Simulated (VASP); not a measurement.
# V in VASP: further runs

V is run at these levels: PBE; tasks: single point.

Program: VASP 6.6.1. These are calculated values, not measurements. Logs are shortened: lines on timing, memory, paths and dates and some standing lists are left out, and cuts for length are marked.

### Step 1. The cell of the first run

Symmetry: Im-3m, No. 229, cubic system. The conventional cell has a = 2.998 Å, b = 2.998 Å, c = 2.998 Å, α = 90.00°, β = 90.00°, γ = 90.00°. V (site symmetry m-3m) has 14 V at 2.60 to 3.00 Å within 3.4 Å.

### Step 2. Single point, PBE, collinear spin, ferromagnetic start

Input file INCAR:

```
ALGO     = Normal         # electronic algorithm
EDIFF    = 1E-6           # SCF threshold, eV
ENCUT    = 520            # plane-wave cutoff, eV
GGA      = PE             # functional
ISIF     = 2              # what is computed and relaxed
ISMEAR   = -1             # smearing method
ISPIN    = 2              # spin polarisation
LASPH    = True           # aspherical terms in the spheres
LCHARG   = False          # write CHGCAR
LMAXMIX  = 4              # l up to which the mixer works
LORBIT   = 11             # projections on sites
LREAL    = False          # projectors in reciprocal space
LWAVE    = False          # write WAVECAR
MAGMOM   = 1.5            # initial moments
NBANDS   = 16             # bands
NELM     = 150            # most SCF steps
PREC     = Accurate       # precision mode
SIGMA    = 0.28           # smearing width, eV
```

Input file KPOINTS:

```
k-points
0
Gamma
  16 16 16
```

Input file POSCAR:

```
V
1.0
   -1.4988666745      1.4988666745      1.4988666745
    1.4988666745     -1.4988666745      1.4988666745
    1.4988666745      1.4988666745     -1.4988666745
V
1
Direct
    0.0000000000      0.0000000000      0.0000000000
```

Potentials or basis: VASP PAW PBE potentials, release 64 (V_sv).

On the command line:

```
> cat potpaw_PBE.64/V_sv/POTCAR > POTCAR
> mpirun -np 1 vasp_std > vasp.out
```

OUTCAR:

```text
EDIFF = 1E-6
   ENCUT = 520
   GGA = PE
   ISIF = 2
   ISMEAR = -1
   ISPIN = 2
   LASPH = True
   LORBIT = 11
   LREAL = False
   NELM = 150
   PREC = Accurate

 ion  position               nearest neighbor table
   1  0.000  0.000  0.000-

  LATTYP: Found a body centered cubic cell.
 ALAT       =     2.9977333490

  Lattice vectors:

 A1 = (  -1.4988666745,   1.4988666745,   1.4988666745)
 A2 = (   1.4988666745,  -1.4988666745,   1.4988666745)
 A3 = (   1.4988666745,   1.4988666745,  -1.4988666745)

Analysis of symmetry for initial positions (statically):
=====================================================================
 Subroutine PRICEL returns:
 Original cell was already a primitive cell.

 Routine SETGRP: Setting up the symmetry group for a
 body centered cubic supercell.

 Subroutine GETGRP returns: Found 48 space group operations
 (whereof 48 operations were pure point group operations)
 out of a pool of 48 trial point group operations.

The static configuration has the point symmetry O_h .

Analysis of symmetry for dynamics (positions and initial velocities):
=====================================================================
 Subroutine PRICEL returns:
 Original cell was already a primitive cell.

 Routine SETGRP: Setting up the symmetry group for a
 body centered cubic supercell.

 Subroutine GETGRP returns: Found 48 space group operations
 (whereof 48 operations were pure point group operations)
 out of a pool of 48 trial point group operations.

The dynamic configuration has the point symmetry O_h .

Analysis of structural, dynamic, and magnetic symmetry:
=====================================================================
 Subroutine PRICEL returns:
 Original cell was already a primitive cell.

 Routine SETGRP: Setting up the symmetry group for a
 body centered cubic supercell.

 Subroutine GETGRP returns: Found 48 space group operations
 (whereof 48 operations were pure point group operations)
 out of a pool of 48 trial point group operations.

The overall configuration has the point symmetry O_h .

 Subroutine INISYM returns: Found 48 space group operations
 (whereof 48 operations are pure point group operations),
 and found     1 'primitive' translations

----------------------------------------------------------------------------------------

                                     Primitive cell

  volume of cell :      13.4694

  direct lattice vectors                    reciprocal lattice vectors
    -1.498866675  1.498866675  1.498866675     0.000000000  0.333585374  0.333585374
     1.498866675 -1.498866675  1.498866675     0.333585374  0.000000000  0.333585374
     1.498866675  1.498866675 -1.498866675     0.333585374  0.333585374  0.000000000

  length of vectors
     2.596113234  2.596113234  2.596113234     0.471760960  0.471760960  0.471760960

  position of ions in fractional coordinates (direct lattice)
     0.000000000  0.000000000  0.000000000

  ion indices of the primitive-cell ions
   primitive index   ion index
                 1           1

----------------------------------------------------------------------------------------

 KPOINTS: k-points

Automatic generation of k-mesh.
 Grid dimensions read from file:
 generate k-points for:   16   16   16

 Generating k-lattice:

  Cartesian coordinates                     Fractional coordinates (reciprocal lattice)
     0.000000000  0.020849086  0.020849086     0.062500000  0.000000000  0.000000000
     0.020849086  0.000000000  0.020849086     0.000000000  0.062500000  0.000000000
     0.020849086  0.020849086  0.000000000     0.000000000  0.000000000  0.062500000

  Length of vectors
     0.029485060  0.029485060  0.029485060

  Shift w.r.t. Gamma in fractional coordinates (k-lattice)
     0.000000000  0.000000000  0.000000000

 Subroutine IBZKPT returns following result:
 ===========================================

 Found    145 irreducible k-points:

 Following reciprocal coordinates:
            Coordinates               Weight
  0.000000  0.000000  0.000000      1.000000
  0.062500  0.000000  0.000000     12.000000
  0.125000  0.000000  0.000000     12.000000
  0.187500  0.000000  0.000000     12.000000
  0.250000  0.000000  0.000000     12.000000
  0.312500  0.000000  0.000000     12.000000
[... 16 lines left out ...]
  0.187500  0.187500  0.000000     24.000000
  0.250000  0.187500 -0.000000     48.000000
 [... further k-points ...]
   k-points           NKPTS =    145   k-points in BZ     NKDIM =    145   number of bands    NBANDS=     16
   number of dos      NEDOS =    301   number of ions     NIONS =      1
   total plane-waves  NPLWV =   8000
   dimension x,y,z NGX =    20 NGY =   20 NGZ =   20
   dimension x,y,z NGXF=    40 NGYF=   40 NGZF=   40
   ions per type =               1
   NGX,Y,Z   is equivalent  to a cutoff of  12.81, 12.81, 12.81 a.u.
   NGXF,Y,Z  is equivalent  to a cutoff of  25.61, 25.61, 25.61 a.u.
 SYSTEM =  unknown system
   PREC   = accura    normal or accurate (medium, high low for compatibility)
   ISTART =      0    job   : 0-new  1-cont  2-samecut
   ICHARG =      2    charge: 1-file 2-atom 10-const
   ISPIN  =      2    spin polarized calculation?
   LNONCOLLINEAR =      F non collinear calculations
   LSORBIT =      F    spin-orbit coupling
   LASPH  =      T    aspherical Exc in radial PAW
   ENCUT  =  520.0 eV  38.22 Ry    6.18 a.u.   4.83  4.83  4.83*2*pi/ulx,y,z
   NELM   =    150;   NELMIN=  2; NELMDL= -5     # of ELM steps
   EDIFF  = 0.1E-05   stopping-criterion for ELM
   LREAL  =      F    real-space projection
   EDIFFG = 0.1E-04   stopping-criterion for IOM
   NSW    =      0    number of steps for IOM
   IBRION =     -1    ionic relax: 0-MD 1-quasi-New 2-CG
   NFREE  =      0    steps in history (QN), initial steepest desc. (CG)
   ISIF   =      2    stress and relaxation
   ISYM   =      2    0-nonsym 1-usesym 2-fastsym
   POTIM  = 0.5000    time-step for ionic-motion
   TEBEG  =    0.0;   TEEND  =   0.0 temperature during run
   PSTRESS=    0.0 pullay stress
   NELECT =      13.0000    total number of electrons
   NUPDOWN=      -1.0000    fix difference up-down
   EMIN   =  10.00;   EMAX   =-10.00  energy-range for DOS
   EFERMI =   0.00;   METHOD = LEGACY
   ISMEAR =    -1;   SIGMA  =   0.28  broadening in eV -4-tet -1-fermi 0-gaus
   EFERMI_NEDOS =   21; number of points for ismear=-14 and -15
   IALGO  =     38    algorithm
   IMIX   =      4    mixing-type and parameters
     AMIX     =   0.40;   BMIX     =  1.00
     AMIX_MAG =   1.60;   BMIX_MAG =  1.00
  volume/ion in A,a.u.               =      13.47        90.90
  Fermi-wavevector in a.u.,A,eV,Ry     =   1.617855  3.057303 35.612638  2.617455
  Thomas-Fermi vector in A             =   2.712212
   LORBIT       =     11    0 simple, 1 ext, 2 COOP (PROOUT), +10 PAW based schemes
   GGA     = PE    functional components
   LHFCALC =     F    Hartree Fock is set to
   AEXX    =    0.0000 exact exchange contribution
   IVDW    =     0    specifies the selected vdW correction
   LEPSILON=     F    determine dielectric tensor
   LRPA    =     F    only Hartree local field effects (RPA)
 spin polarized calculation
  energy-cutoff  :      520.00
  volume of cell :       13.47
 maximum number of plane-waves:       378
   NGX =  9   NGY =  9   NGZ =  9

 number of electron      12.9999989 magnetization      -0.0000934

 number of electron      12.9999989 magnetization       0.0015453

 Free energy of the ion-electron system (eV)
  ---------------------------------------------------
  ext. energy  EPLUGINS =         0.00000000
  ---------------------------------------------------
  free energy    TOTEN  =        -9.19327101 eV

  energy without entropy =       -8.82681320  energy(sigma->0) =       -9.01004211

 E-fermi :   9.8304     XC(G=0): -12.9021

 val. band max:        9.8190461478   @ k =  -0.3750   0.4375   0.0625
 cond. band min:       9.8356299869   @ k =  -0.2500   0.3125   0.1250
 fundamental gap:      0.0165838391
 Fermi energy:         9.8303856870

 spin component 1

 k-point     1 :       0.0000    0.0000    0.0000
  band No.  band energies     occupation
      1     -53.9807      1.00000
      2     -27.2826      1.00000
      3     -27.2826      1.00000
      4     -27.2826      1.00000
      5       3.1215      1.00000
      6      10.1399      0.24871
[... 8 lines left out ...]
     15      37.2423      0.00000
     16      41.5143      0.00000

 k-point     2 :       0.0625    0.0000    0.0000
  band No.  band energies     occupation
      1     -53.9732      1.00000
      2     -27.3185      1.00000
      3     -27.2936      1.00000
      4     -27.2829      1.00000
      5       3.2796      1.00000
      6      10.0724      0.29641
[... 8 lines left out ...]
     15      37.5322      0.00000
     16      39.8469      0.00000

 k-point     3 :       0.1250    0.0000    0.0000
  band No.  band energies     occupation
      1     -53.9520      1.00000
      2     -27.4197      1.00000
      3     -27.3246      1.00000
      4     -27.2836      1.00000
      5       3.7370      1.00000
      6       9.8848      0.45153
[... 8 lines left out ...]
     15      37.6463      0.00000
     16      37.8212      0.00000
[... 362 lines left out ...]
 k-point    23 :       0.1875    0.1875    0.0000
  band No.  band energies     occupation
      1     -53.8357      1.00000
      2     -27.8944      1.00000
      3     -27.4933      1.00000
      4     -27.3465      1.00000
      5       6.4193      0.99999
      6       8.9899      0.95265
[... 8 lines left out ...]
     15      36.7587      0.00000
     16      40.0635      0.00000

 k-point    24 :       0.2500    0.1875   -0.0000
  band No.  band energies     occupation
      1     -53.8058      1.00000
      2     -27.9853      1.00000
      3     -27.5674      1.00000
      4     -27.3582      1.00000
      5       7.0415      0.99995
      6       8.7613      0.97850
[... 8 lines left out ...]
     15      36.9146      0.00000
     16      40.7451      0.00000

 [... further k-points ...]

 spin component 2

 k-point     1 :       0.0000    0.0000    0.0000
  band No.  band energies     occupation
      1     -53.9791      1.00000
      2     -27.2812      1.00000
      3     -27.2812      1.00000
      4     -27.2812      1.00000
      5       3.1225      1.00000
      6      10.1414      0.24771
[... 8 lines left out ...]
     15      37.2426      0.00000
     16      41.5160      0.00000

 k-point     2 :       0.0625    0.0000    0.0000
  band No.  band energies     occupation
      1     -53.9717      1.00000
      2     -27.3171      1.00000
      3     -27.2921      1.00000
      4     -27.2815      1.00000
      5       3.2805      1.00000
      6      10.0739      0.29529
[... 8 lines left out ...]
     15      37.5326      0.00000
     16      39.8482      0.00000

 k-point     3 :       0.1250    0.0000    0.0000
  band No.  band energies     occupation
      1     -53.9505      1.00000
      2     -27.4183      1.00000
      3     -27.3232      1.00000
      4     -27.2822      1.00000
      5       3.7380      1.00000
      6       9.8863      0.45021
[... 8 lines left out ...]
     15      37.6471      0.00000
     16      37.8225      0.00000
[... 362 lines left out ...]
 k-point    23 :       0.1875    0.1875    0.0000
  band No.  band energies     occupation
      1     -53.8342      1.00000
      2     -27.8930      1.00000
      3     -27.4919      1.00000
      4     -27.3451      1.00000
      5       6.4203      0.99999
      6       8.9911      0.95246
[... 8 lines left out ...]
     15      36.7597      0.00000
     16      40.0646      0.00000

 k-point    24 :       0.2500    0.1875   -0.0000
  band No.  band energies     occupation
      1     -53.8043      1.00000
      2     -27.9839      1.00000
      3     -27.5659      1.00000
      4     -27.3568      1.00000
      5       7.0425      0.99995
      6       8.7625      0.97841
[... 8 lines left out ...]
     15      36.9156      0.00000
     16      40.7462      0.00000

 [... further k-points ...]

------------------------ aborting loop because EDIFF is reached ----------------------------------------

  FORCE on cell =-STRESS in cart. coord.  units (eV):
  Direction    XX          YY          ZZ          XY          YZ          ZX
  --------------------------------------------------------------------------------------
  -------------------------------------------------------------------------------------
  Total        0.2112374      0.2112374      0.2112374      0.0000000      0.0000000      0.0000000
  in kB       25.1265186     25.1265186     25.1265186      0.0000000      0.0000000      0.0000000
  external PRESSURE =      25.1265186 kB  Pullay stress =       0.0000000 kB

 VOLUME and BASIS-vectors are now :
 -----------------------------------------------------------------------------
  energy-cutoff  :      520.00
  volume of cell :       13.47
      direct lattice vectors                 reciprocal lattice vectors
    -1.498866675  1.498866675  1.498866675     0.000000000  0.333585374  0.333585374
     1.498866675 -1.498866675  1.498866675     0.333585374  0.000000000  0.333585374
     1.498866675  1.498866675 -1.498866675     0.333585374  0.333585374  0.000000000

 POSITION                                       TOTAL-FORCE (eV/Angst)
 -----------------------------------------------------------------------------------
      0.00000      0.00000      0.00000         0.000000      0.000000      0.000000
 -----------------------------------------------------------------------------------
    total drift:                                0.000000     -0.000000      0.000000

  FREE ENERGIE OF THE ION-ELECTRON SYSTEM (eV)
  ---------------------------------------------------
  free  energy   TOTEN  =        -9.1932710107 eV

  energy  without entropy=       -8.8268132023  energy(sigma->0) =       -9.01004211

 total charge

# of ion       s       p       d       tot
------------------------------------------
    1        2.342   6.224   3.088  11.654

 magnetization (x)

# of ion       s       p       d       tot
------------------------------------------
    1        0.000   0.000   0.001   0.001
```

It took 32 s on 1 thread of AMD EPYC 9R45 (Zen 5), shared host; peak memory 0.13 GiB.

What came out:

| Item | Value |
| --- | --- |
| Free energy | -9.1933 eV |
| Pressure | 2.5 GPa |
| Net moment | 0.00 μB per cell |
| Valence electrons inside the program's atomic spheres | V 11.65 |

### Step 3. Single point, PBE, collinear spin, ferromagnetic start

Input file INCAR:

```
PREC = Accurate
ENCUT = 520
EDIFF = 1E-6
ISMEAR = 0
SIGMA = 0.2
LREAL = F
LASPH = T
NELM = 150
ALGO = Normal
ISIF = 2
LWAVE = F
LCHARG = F
ISPIN = 2
MAGMOM = 1.5
LORBIT = 11
LMAXMIX = 4
GGA = PE
NBANDS = 16
```

Input file KPOINTS:

```
Automatic mesh
0
Gamma
  16 16 16
```

POSCAR is that of step 2.

Potentials or basis: VASP PAW PBE potentials, release 64 (V_sv).

On the command line:

```
> cat potpaw_PBE.64/V_sv/POTCAR > POTCAR
> mpirun -np 1 vasp_std > vasp.out
```

Wall time 31 s (1 thread of AMD EPYC 9R45 (Zen 5), shared host); peak memory 0.13 GiB.

It converged, with:

```yaml
Free_energy: -9.0085 eV
Pressure: 0.4 GPa
Net_moment: 0.00 μB per cell
Valence_electrons_inside_the_program's_atomic_spheres: V 11.65
```

Levels at points of the mesh, in eV from the Fermi level:
Spin up:
```
           k point  band 3  band 4  band 5  band 6  band 7  band 8  band 9  band 10
(0.00, 0.00, 0.00)  -37.03  -37.03   -6.60    0.40    0.40    0.40    2.41     2.41
(0.50, 0.00, 0.00)  -37.31  -37.04   -3.18   -1.14    1.63    2.41    2.77     4.10
(0.50, 0.50, 0.50)  -37.65  -37.65   -3.00   -3.00    3.71    3.71    3.71    10.19
```
Spin down:
```csv
k point,band 2,band 3,band 4,band 5,band 6,band 7,band 8,band 9,band 10,band 11
"(0.00, 0.00, 0.00)",-37.03,-37.03,-37.03,-6.60,0.40,0.40,0.40,2.41,2.41,20.48
"(0.50, 0.00, 0.00)",-37.93,-37.31,-37.04,-3.18,-1.14,1.63,2.41,2.77,4.10,10.16
"(0.50, 0.50, 0.50)",-37.65,-37.65,-37.65,-3.00,-3.00,3.71,3.71,3.71,10.19,10.19
```

(Part 1 of 2 ends here.)
